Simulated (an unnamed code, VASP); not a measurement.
# One calculation of Li2O, two programs

```
Li O
1.0
    -1.44014    1.44079    2.82434
     1.44014   -1.44079    2.82434
     1.44014    1.44079   -2.82434
Li O
2 1
Direct
  0.66280 0.66280 0.00000
  0.33720 0.33720 0.00000
  0.00000 0.00000 0.00000
```

Change from the starting cell: species swapped into the Pt2W type (Immm, No. 71).

Alike in both runs: functional PBE; k mesh 7 × 7 × 7; occupations gaussian, width 0.15 eV; no spin polarisation.

The unnamed code relaxed the structure, and its values are those at the end. VASP's run is a single point on that final structure, the one shown.

```csv
,VASP,unnamed code
version,VASP 6.6.1,unnamed code
potentials or method,"VASP PAW PBE potentials, release 64 (Li_sv, O), cutoff 750 eV","scalar-relativistic, plane waves, PAW"
valence electrons in the cell,12,12
```

|  | VASP | unnamed code | unnamed code less VASP |
| --- | --- | --- | --- |
| gap on the k mesh at the Fermi level (eV) | 4.74 | 4.74 | -0.003 |
| least direct gap on the mesh (eV) | 4.98 | 4.98 | -0.003 |
| pressure (GPa) | -0.2 | 0.1 | +0.33 |
| rms of the force components (eV/Å) | 0.003 | 0.012 | +0.0096 |

The k mesh is coarse, so the values compare programs but aren't converged.

Time and hardware:

|  | unnamed code | VASP |
| --- | --- | --- |
| wall time | 12 s | not given |
| run on | 1 thread | 1 core |
| processor | Arm Neoverse V2 | Intel Xeon 8259CL |
| launch command | `dft run input.yaml --threads 1 --pin off --max-ram 2560MiB --backend cpu --events-out ev --progress --plain --runs-dir out` | `mpirun -np 1 vasp_std > vasp.out` |

Each time is that of a single run on a host shared with other jobs, which can slow it. The unnamed code's time covers its whole relaxation, of 10 steps. The unnamed code was a development build. These times show the scale of the cost.
